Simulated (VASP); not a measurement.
# K2SrZr2O7: single point with PBE

Crystal: K2SrZr2O7.

```
Zr O K Sr
1.0
     0.00947    4.09434    0.00276
     4.07861    0.00947    0.02458
     1.97687    2.04435  -11.11757
Zr O K Sr
2 7 2 1
Direct
  0.38956 0.38581 0.19448
  0.60844 0.57364 0.80978
  0.71296 0.67839 0.63885
  0.32316 0.33839 0.35956
  0.49170 0.46605 0.00623
  0.06810 0.61086 0.82886
  0.58209 0.07237 0.82905
  0.91775 0.37545 0.18111
  0.40221 0.92606 0.16952
  0.19445 0.20990 0.61294
  0.81978 0.80755 0.38357
  0.99781 0.02230 0.99948
```

```yaml
Program: VASP 6.6.1
Task: single point
Functional: PBE
Potentials_or_basis: VASP PAW PBE potentials, release 64 (Zr_sv, O, K_sv, Sr_sv)
Cutoff: 520 eV
k_mesh: 4 × 4 × 2
Occupations: fermi-dirac, width 0.1 eV
Spin: no spin polarisation
```

```json
{"Pressure": "10.7 GPa", "Largest force": "4.072 eV/Å", "Band gap on the k mesh": "zero (band 47 reaches 1.95 eV, above the bottom of band 48 at 1.67 eV)"}
```

Forces on the atoms (eV/Å):
```
Zr   1.959  1.359  1.595
Zr   0.674 -1.779 -0.357
O   -0.071 -0.255  2.134
O    0.137  0.155 -4.067
O    0.274  0.083  1.117
O   -0.297  2.142 -0.649
O    0.089 -0.250 -0.558
O    0.359 -1.718  0.515
O   -2.552  0.226  0.438
K   -0.224  0.096 -0.066
K    0.010 -0.101 -0.013
Sr  -0.358  0.043 -0.087
```

Stress tensor (GPa, compression positive):
```
 9.49 -0.14 -0.81
-0.14  9.59 -0.70
-0.81 -0.70 12.94
```

Levels at points of the mesh, in eV from the Fermi level:
```tsv
k point	band 45	band 46	band 47	band 48	band 49	band 50
(0.00, 0.00, 0.00)	-0.30	-0.13	-0.06	-0.04	4.46	4.73
(0.50, 0.00, 0.00)	-0.33	-0.18	-0.14	0.06	5.84	6.25
(0.00, 0.50, 0.00)	-0.38	-0.20	-0.13	0.12	5.69	6.37
(0.50, 0.50, 0.00)	0.11	0.13	0.18	0.20	6.47	6.56
(0.00, 0.00, 0.50)	-0.29	-0.27	-0.13	-0.05	4.47	4.73
(0.50, 0.00, 0.50)	-0.32	-0.18	-0.14	0.06	5.84	6.25
(0.00, 0.50, 0.50)	-0.40	-0.20	-0.14	0.12	5.69	6.40
(0.50, 0.50, 0.50)	0.12	0.13	0.17	0.21	6.43	6.59
```

Wall time 3.4 min on 1 thread of Intel(R) Xeon(R) 6975P-C (Granite Rapids) (shared host), peak memory 0.38 GiB.

Caveat: the k points lie up to 0.39 Å⁻¹ apart; forces of over 1 eV/Å act on the atoms, so gaps and moduli don't describe the material at rest.
